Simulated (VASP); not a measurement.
KCr2MoF6: single point with PBE

KCr2MoF6:

```
Mo K Cr F
1.0
     0.00000    3.91273    3.91273
     3.91273    0.00000    3.91273
     3.91273    3.91273    0.00000
Mo K Cr F
1 1 2 6
Direct
  0.00000 0.00000 0.00000
  0.50000 0.50000 0.50000
  0.25000 0.25000 0.25000
  0.75000 0.75000 0.75000
  0.77300 0.22700 0.22700
  0.22700 0.77300 0.22700
  0.22700 0.77300 0.77300
  0.77300 0.22700 0.77300
  0.22700 0.22700 0.77300
  0.77300 0.77300 0.22700
```

- Program: VASP 6.6.1
- Task: single point
- Functional: PBE
- Potentials or basis: VASP PAW PBE potentials, release 64 (Mo_sv, K_sv, Cr_pv, F)
- Cutoff: 520 eV
- k mesh: 4 × 4 × 4
- Occupations: fermi-dirac, width 0.1 eV
- Spin: no spin polarisation
- Dipole correction: no
- Further INCAR settings: ALGO = Normal; EDIFF = 1e-06; NBANDS = 56

The pressure is 53.3 GPa and the largest force is 4.308 eV/Å.

Forces in eV/Å, atoms in the order of the input:
```
Mo   0.000  0.000  0.000
K    0.000  0.000  0.000
Cr   0.000  0.000  0.000
Cr   0.000  0.000  0.000
F    4.308  0.000  0.000
F    0.000  4.308  0.000
F   -4.308  0.000  0.000
F    0.000 -4.308  0.000
F    0.000  0.000  4.308
F    0.000  0.000 -4.308
```

Levels at points of the mesh, in eV from the Fermi level:
| k point | band 42 | band 43 | band 44 | band 45 | band 46 | band 47 |
| --- | --- | --- | --- | --- | --- | --- |
| (0.00, 0.00, 0.00) | -0.63 | -0.63 | -0.63 | -0.22 | -0.22 | -0.22 |
| (0.50, 0.00, 0.00) | -0.16 | -0.13 | -0.13 | -0.05 | 0.09 | 0.09 |
| (0.50, 0.50, 0.00) | -0.20 | -0.01 | 0.19 | 0.19 | 0.23 | 0.23 |

Wall time 100 s on 1 thread of Intel(R) Xeon(R) Platinum 8375C CPU @ 2.90GHz (Ice Lake), with other jobs on the host, peak memory 0.28 GiB.

Caveat: an odd number of electrons without spin polarisation forces a metal; a magnetic or distorted state may lie lower; the run has no spin polarisation; semilocal functionals often make such compounds metallic where correlation or magnetic order opens a gap, which also shifts bond lengths. With open d or f shells a metallic result of PBE can be an artefact of self-interaction; +U or a hybrid may open a gap.
